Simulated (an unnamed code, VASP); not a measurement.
# Two plane-wave programs on Sb

Contents of INCAR:

```
SYSTEM = Sb
PREC = Accurate
ENCUT = 520
EDIFF = 1E-6
ISMEAR = -1
SIGMA = 0.01
LREAL = .FALSE.
LASPH = .TRUE.
NELM = 100
ALGO = Normal
ISIF = 2
LWAVE = .FALSE.
LCHARG = .FALSE.
GGA = CA
NBANDS = 12
```

KPOINTS

```
regular mesh
0
G
  9 9 9
  0 0 0
```

POSCAR

```
Sb
1.0
    2.1456002536      1.2387628840      3.6587425366
   -2.1456002536      1.2387628840      3.6587425366
    0.0000000000     -2.4775257680      3.6587425366
Sb
2
Direct
    0.2359371474      0.2359371474      0.2359371474
    0.7640628526      0.7640628526      0.7640628526
```

Input for the unnamed code:

```yaml
crystal:
  lattice:
    - [2.1456002536, 1.238762884, 3.6587425366]
    - [-2.1456002536, 1.238762884, 3.6587425366]
    - [0.0, -2.477525768, 3.6587425366]
  atoms:
    - { symbol: Sb, position: [0.2359371474, 0.2359371474, 0.2359371474] }
    - { symbol: Sb, position: [0.7640628526, 0.7640628526, 0.7640628526] }
hamiltonian:
  xc: lda
  pseudopotentials:
    kind: paw
    paw:
      Sb: "pseudopotentials/Sb.paw"
basis:
  ecutwfc: 420
  fft_grid_basis: typed
kpoints:
  mp_grid: { grid: [9, 9, 9], shift: [0, 0, 0] }
magnetization:
  spin_polarized: false
scf:
  occupations: { method: fermi_dirac, width: 0.01 }
  lower_state_search: "off"
output:
  stress: true
```

Alike in both runs: task single point; functional LDA; k mesh 9 × 9 × 9; occupations fermi-dirac, width 0.01 eV; no spin polarisation.

|  | VASP | unnamed code |
| --- | --- | --- |
| version | VASP 6.6.1 | unnamed code |
| potentials or method | VASP PAW LDA potentials, release 64 (Sb), cutoff 520 eV | plane waves (420 eV) with PAW, scalar-relativistic |
| valence electrons in the cell | 10 | 30 |

```csv
,VASP,unnamed code,unnamed code less VASP
pressure (GPa),0.4,0.1,-0.29
"traceless stress, the component that is largest in VASP (GPa)",-0.09,-0.04,+0.053
```

LDA's correlation is that of Perdew and Zunger in VASP and of Perdew and Wang (1992) in the unnamed code. VASP's potentials hold 10 valence electrons a cell and the unnamed code's 30, so a difference there can come from the potentials and not from the codes.

Neither program's run includes spin-orbit coupling.

Run times:

|  | unnamed code | VASP |
| --- | --- | --- |
| wall time | 4 s | not given |
| run on | 2 threads | 1 core |
| processor | Intel Xeon Platinum 8259CL (Skylake/Cascade Lake) | AMD EPYC 7R13 |
| launch command | `dft run input.yaml --threads 2 --pin off --max-ram 5120MiB --backend cpu --events-out ev --progress --plain --runs-dir out` | `mpirun -np 1 vasp_std > vasp.out` |

Each run was timed once on a host shared with other jobs, which can slow it. A run may also have computed things that aren't shown. The unnamed code was a development build.
